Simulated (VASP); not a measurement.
A run of VASP 6.6.1 is set up as follows.

POSCAR

```
HoBi
1.0
    0.0000000000      3.1140000000      3.1140000000
    3.1140000000      0.0000000000      3.1140000000
    3.1140000000      3.1140000000      0.0000000000
Ho Bi
1 1
Direct
    0.0000000000      0.0000000000      0.0000000000
    0.5000000000      0.5000000000      0.5000000000
```

Contents of INCAR.step1:

```
SYSTEM = HoBi
PREC = Accurate ; ENCUT = 800
ISMEAR = 0 ; SIGMA = 0.1
LREAL = .FALSE. ; LASPH = .TRUE.
NELM = 200 ; ISPIN = 2
MAGMOM = 4 0 ; LMAXMIX = 6
NBANDS = 29 ; GGA = PE
ALGO = Normal ; EDIFF = 1E-5
LWAVE = .TRUE. ; LCHARG = .FALSE.
GGA_COMPAT = .FALSE.
```

INCAR.step2

```
SYSTEM = HoBi
PREC = Accurate ; ENCUT = 800
EDIFF = 1E-6 ; ISMEAR = 0
SIGMA = 0.1 ; LREAL = .FALSE.
LASPH = .TRUE. ; NELM = 200
ALGO = Normal ; ISIF = 2
LWAVE = .FALSE. ; LCHARG = .FALSE.
ISPIN = 2 ; MAGMOM = 4 0
LORBIT = 11 ; LMAXMIX = 6
METAGGA = R2SCAN ; LMIXTAU = .TRUE.
NBANDS = 29 ; ISTART = 1
GGA_COMPAT = .FALSE.
```

Contents of KPOINTS:

```
Automatic mesh
0
G
  6 6 6
  0 0 0
```

Potentials or basis: VASP PAW PBE potentials, release 64 (Ho, Bi_d).

Run with:

```console
$ cat potpaw_PBE.64/Ho/POTCAR potpaw_PBE.64/Bi_d/POTCAR > POTCAR
$ cp INCAR.step1 INCAR
$ mpirun -np 1 vasp_std > vasp.out
$ cp INCAR.step2 INCAR
$ mpirun -np 1 vasp_std > vasp.out
```

Estimate the pressure.

2.7 GPa.

Estimate the site moments.

Ho +3.81; Bi -0.01 μB.

Estimate the net moment.

3.94 μB per cell.

Caveat: the magnetic or orbital state may not be the lowest; the PAW data sets were made with another functional, which shifts forces and pressure a little. The state reached can hang on the start; a lower one may exist.

Time and hardware: the r2SCAN single point behind this (2 atoms in its input) needed 8 min of wall time on one MPI rank of Intel Xeon Platinum 8559C (Emerald Rapids). The host was shared, so the time is rough.
